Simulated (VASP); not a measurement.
# Mg24O23 (a cell with a defect) in VASP: a series of runs, part 2 of 2

VASP 6.6.1.

### 4 Single point, PBE, collinear spin

Input file INCAR:

```
  PREC = Accurate
  ENCUT = 520
  EDIFF = 1E-6
  ISMEAR = 0
  SIGMA = 0.05
  LREAL = Auto
  LASPH = T
  NELM = 150
  ALGO = Normal
  ISIF = 2
  LWAVE = F
  LCHARG = F
  ISPIN = 2
  MAGMOM = 0.2 0 0 0 0 0 0 0 0 0 0 0 0.2 0 0.2 0 0 0 0 0 0 0 0 0.2 0 0 0 0 0 0 0 0 0 0 0 0 0 0 0 0 0 0 0 0 0 0 0
  LORBIT = 11
  GGA = PE
  NELECT = 184.0
  NBANDS = 126
  LUSENCCL = F
```

Input file KPOINTS:

```
Automatic mesh
0
Gamma
  2 2 2
```

Input file POSCAR:

```
Mg24O23
1.0
   -4.9616800000      2.8646280000     -4.9828820000
    4.9616800000     -2.8646280000     -4.9828820000
   -4.9616800000     -8.5938830000      4.9828810000
Mg O
24 23
Direct
    1.0004556598      0.8338724333      0.8333504660
    0.4977320202      0.3309936363      0.8333468959
    0.1652814491      0.4988466116      0.6666651148
    0.6655546604      0.9983597886      0.6664489593
    0.3323677722      0.1658172386      0.4998122850
    0.8313069767      0.6650825382      0.5000302293
    0.4984728370      0.8319426305      0.3333103898
    0.9984847245      0.3319038250      0.3332855335
    0.6658726605      0.4993180395      0.1668278289
    0.1645525098      0.9982602673      0.1666138419
    0.8323098820      0.1651294949      0.0001474169
    0.3319690467      0.6653905547     -0.0000855558
    0.5846265235      0.7477872218      0.8332439614
    0.0813990579      0.2498819128      0.8332884632
    0.7493301163      0.4178780529      0.6684913461
    0.2486736388      0.9159006904      0.6664975836
    0.9152091887      0.0819053986      0.4994874052
    0.4155783782      0.5818511994      0.5005187970
    0.0822790370      0.7483506010      0.3336459586
    0.5820156334      0.2481304435      0.3330550658
    0.2489368072      0.4155936940      0.1670802358
    0.7483567596      0.9145916606      0.1660791636
    0.4154071392      0.0825742518      0.0001558659
    0.9142752363      0.5827164261     -0.0018056051
    0.2971441076      0.1316600551      0.8333472109
    0.9646588746      0.2987902299      0.6662145108
    0.4651867807      0.7990223819      0.6670455023
    0.1323500800      0.9656932723      0.4999097766
    0.6318283935      0.4644400693      0.5000621860
    0.2990545994      0.6319302997      0.3338408188
    0.7984845817      0.1313851242      0.3326890027
    0.4656661940      0.2989996390      0.1666664965
    0.9650332276      0.7975502645      0.1666069330
    0.6313246563      0.9651146798     -0.0004964544
    0.1316774932      0.4658169257      0.0003755395
    0.3826005522      0.5486912647      0.8332466461
    0.8820916770      0.0486051603      0.8332963666
    0.5490033736      0.2156900975      0.6669000945
    0.0484700995      0.7155783646      0.6666602255
    0.7153363733      0.8819857992      0.4997994049
    0.2149539860      0.3820011498      0.4999964085
    0.8819113101      0.5486570016      0.3335951090
    0.3816156158      0.0484393242      0.3329728420
    0.0487119871      0.2153067361      0.1667152677
    0.5482312572      0.7152103282      0.1665539478
    0.2151007761      0.8820845151     -0.0000127778
    0.7153719546      0.3820707599     -0.0003342466
```

Started as:

```sh
cat potpaw_PBE.64/Mg/POTCAR potpaw_PBE.64/O/POTCAR > POTCAR
mpirun -np 1 vasp_std > vasp.out
```

It took 9.5 min on 1 × NVIDIA H100 80GB with 1 thread of AMD EPYC 7R13 (Zen 3), shared host; peak memory 2 GiB.

The run converged. Its results:

```
Free energy                                           : -275.3876 eV
Largest force                                         : 2.416 eV/Å
Net moment                                            : 0.16 μB per cell
Valence electrons inside the program's atomic spheres : Mg 0.41, 0.43, 0.42, 0.39, 0.40 (each value once); O 5.08, 5.07 (each value once)
```

Forces in eV/Å, atoms in the order of the input:
```
Mg   0.014 -0.003 -2.395
Mg   0.019 -0.004  1.062
Mg   0.014  0.498 -0.080
Mg   0.152  0.351 -0.076
Mg   0.322  0.218  0.061
Mg   0.340  0.332 -0.196
Mg  -0.013  0.015 -0.048
Mg  -0.015  0.011 -0.047
Mg  -0.027 -0.381  0.066
Mg  -0.117 -0.458 -0.194
Mg  -0.222 -0.305 -0.078
Mg  -0.421 -0.261 -0.079
Mg   1.972 -1.141  0.517
Mg  -0.356  0.205 -0.104
Mg   0.066  2.360  0.510
Mg   0.197 -0.085 -0.144
Mg   0.086  0.284  0.032
Mg   0.367  0.292  0.069
Mg  -0.185 -0.040  0.027
Mg  -0.052  0.187  0.027
Mg  -0.201 -0.217  0.032
Mg  -0.067 -0.460  0.073
Mg   0.172 -0.127 -0.150
Mg  -2.004 -1.237  0.514
O   -0.011  0.008  0.002
O    0.224 -0.895 -0.010
O   -0.753 -0.081 -0.016
O   -0.166 -0.124  0.034
O   -0.425 -0.832 -0.015
O    0.017 -0.003  0.041
O    0.009 -0.018  0.042
O    0.019  0.199  0.029
O    0.510  0.783 -0.019
O   -0.308  0.691 -0.023
O    0.883  0.258 -0.018
O   -0.473  0.271 -0.693
O   -0.377  0.217  0.810
O   -0.130 -0.756 -0.732
O   -0.130 -0.625  0.858
O   -0.149 -0.242  0.066
O   -0.146 -0.234 -0.013
O    0.024 -0.016  0.039
O    0.018 -0.018  0.041
O    0.133  0.243  0.065
O    0.131  0.234 -0.014
O    0.476  0.424  0.858
O    0.580  0.485 -0.734
```

Levels at points of the mesh, in eV from the Fermi level:
Spin up:
```csv
k point,band 90,band 91,band 92,band 93,band 94,band 95
"(0.00, 0.00, 0.00)",-0.44,-0.39,-0.19,0.01,3.93,4.08
"(0.50, 0.00, 0.00)",-0.33,-0.24,-0.24,0.05,3.76,4.13
"(0.00, 0.50, 0.50)",-0.33,-0.24,-0.24,0.05,3.76,4.12
"(0.00, 0.50, 0.00)",-0.33,-0.24,-0.24,0.05,3.76,4.12
"(0.50, 0.00, 0.50)",-0.33,-0.24,-0.24,0.05,3.77,4.13
"(0.50, 0.50, 0.00)",-0.31,-0.28,-0.18,0.05,3.86,4.17
"(0.00, 0.00, 0.50)",-0.41,-0.37,0.01,0.01,3.67,4.31
"(0.50, 0.50, 0.50)",-0.32,-0.27,-0.18,0.06,3.91,4.14
```
Spin down:
| k point | band 90 | band 91 | band 92 | band 93 | band 94 | band 95 |
| --- | --- | --- | --- | --- | --- | --- |
| (0.00, 0.00, 0.00) | -0.45 | -0.39 | -0.02 | 0.21 | 3.99 | 4.24 |
| (0.50, 0.00, 0.00) | -0.35 | -0.26 | -0.26 | 0.45 | 3.88 | 4.29 |
| (0.00, 0.50, 0.50) | -0.34 | -0.26 | -0.26 | 0.46 | 3.88 | 4.27 |
| (0.00, 0.50, 0.00) | -0.34 | -0.26 | -0.26 | 0.46 | 3.88 | 4.27 |
| (0.50, 0.00, 0.50) | -0.35 | -0.26 | -0.26 | 0.45 | 3.88 | 4.29 |
| (0.50, 0.50, 0.00) | -0.33 | -0.30 | -0.21 | 0.48 | 4.00 | 4.31 |
| (0.00, 0.00, 0.50) | -0.42 | -0.38 | -0.02 | 0.39 | 3.77 | 4.50 |
| (0.50, 0.50, 0.50) | -0.34 | -0.29 | -0.21 | 0.50 | 4.06 | 4.27 |

Caveat: the k points lie up to 0.45 Å⁻¹ apart; the cell carries a net charge on a neutralising background, which shifts energy and pressure; the cell is charged against a uniform background, so pressure and absolute levels hang on convention.
